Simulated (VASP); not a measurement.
The system is Zn2CdSe3.

```
Zn Cd Se
1.0
     3.26345    1.88415    3.59303
    -3.26345    1.88415    3.59303
     0.00000   -3.76830    3.59303
Zn Cd Se
2 1 3
Cartesian
  0.0000 0.0000 3.1895
  0.0000 0.0000 7.5895
  0.0000 0.0000 5.3895
  0.0000 -1.8842 1.7965
  1.6317 0.9421 1.7965
  -1.6317 0.9421 1.7965
```

The cell was generated, and may not be a known phase.

| Item | Value |
| --- | --- |
| Program | VASP 6.6.1 |
| Task | relaxation of cell and atoms |
| Functional | PBE |
| Potentials or basis | VASP PAW PBE potentials, release 64 (Zn, Cd, Se) |
| Cutoff | 500 eV |
| k mesh | 3 × 3 × 3 |
| Occupations | gaussian, width 0.15 eV |
| Spin | no spin polarisation |

At the start: pressure 14.4 GPa; volume 22.09 Å³/atom.

Problem. How do energy, volume and symmetry change on relaxing?

Solution. Over 11 steps the energy falls by 335.5 meV/atom and the volume is 25.40 Å³/atom (+14.9 %); space group R-3m (No. 166, to 0.1 Å) before and after.

Step by step:
```csv
step,energy change (eV),largest force (eV/Å),pressure (GPa),volume (Å³)
1,0.0000,2.6356,14.44,132.56
2,-1.7476,0.3486,-2.04,173.33
3,-1.8260,0.3245,0.19,161.31
4,-1.8292,0.3542,-0.39,163.93
5,-1.8297,0.3482,-0.26,163.27
6,-1.8566,0.3619,-0.25,162.35
7,-1.9277,0.3778,-0.18,159.49
8,-1.9925,0.3598,0.39,153.38
9,-2.0106,0.0003,-0.40,154.56
10,-2.0108,0.0342,-0.33,154.44
11,-2.0130,0.0277,0.21,152.37
```

Final structure:
```cif
data_structure
_symmetry_space_group_name_H-M 'P 1'
_symmetry_Int_Tables_number 1
_cell_length_a 5.7277
_cell_length_b 5.7277
_cell_length_c 5.7277
_cell_angle_alpha 66.837
_cell_angle_beta 66.837
_cell_angle_gamma 66.837
_cell_volume 152.37
loop_
_atom_site_label
_atom_site_type_symbol
_atom_site_fract_x
_atom_site_fract_y
_atom_site_fract_z
_atom_site_occupancy
Zn1 Zn 0.30345 0.30345 0.30345 1
Zn2 Zn 0.69655 0.69655 0.69655 1
Cd1 Cd 0.50000 0.50000 0.50000 1
Se1 Se 0.00000 0.00000 0.50000 1
Se2 Se 0.50000 0.00000 0.00000 1
Se3 Se 0.00000 0.50000 0.00000 1
```

Caveat: the k points lie up to 0.41 Å⁻¹ apart in the final cell, too coarse for converged energies and pressures of a metal.

Time and hardware: the PBE cell relaxation behind this (6 atoms in its input) took 5.5 min of wall time on one MPI rank of Intel Xeon (Emerald Rapids). The command was `mpirun -np 1 vasp_std > vasp.out`. The host was shared with other jobs.
